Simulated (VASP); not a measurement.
Runs of VASP 6.6.1 on Ag. The structure is that of space group P6_3/mmc (No. 194), or close to it. The cells are those of the table. This isn't the form of Ag at room conditions, which is fcc.

```tsv
cell	k mesh	gap on the mesh (eV)	pressure (GPa)
a = 2.966, b = 2.966, c = 9.806 Å, angles 90.0, 90.0, 120.0°, 4 atoms	14 × 14 × 4	none	-6.2
a = 3.002, b = 3.002, c = 9.926 Å, angles 90.0, 90.0, 120.0°, 4 atoms	14 × 14 × 4	none	-8.3
a = 2.891, b = 2.891, c = 9.558 Å, angles 90.0, 90.0, 120.0°, 4 atoms	16 × 16 × 5	none	(a)
a = 2.929, b = 2.929, c = 9.684 Å, angles 90.0, 90.0, 120.0°, 4 atoms	14 × 14 × 4	none	-3.4
```

Alike in all rows: task single point; level r2SCAN; potentials or basis VASP PAW PBE potentials, release 64 (Ag); no spin polarisation; cutoff (eV) 520; smearing fermi-dirac 0.1 eV.

Fill in the values left out.

(a) 0.3.

Caveats: the PAW data sets were made with another functional, which shifts forces and pressure a little; the cell stands under tension (at least some runs).

A k mesh can miss the band edges, and the runs leave out spin-orbit coupling on Ag.

A gap of «none» marks levels without a gap at the run's occupations.

Run times: 4 timed runs behind this (r2SCAN single point; inputs of 4 atoms) needed 3.1 to 3.9 min of wall time each, on one MPI rank of Intel Xeon 6975P-C (Granite Rapids). Launch command: `mpirun -np 1 vasp_std > vasp.out`. The hosts were shared with other jobs, which can slow a run.
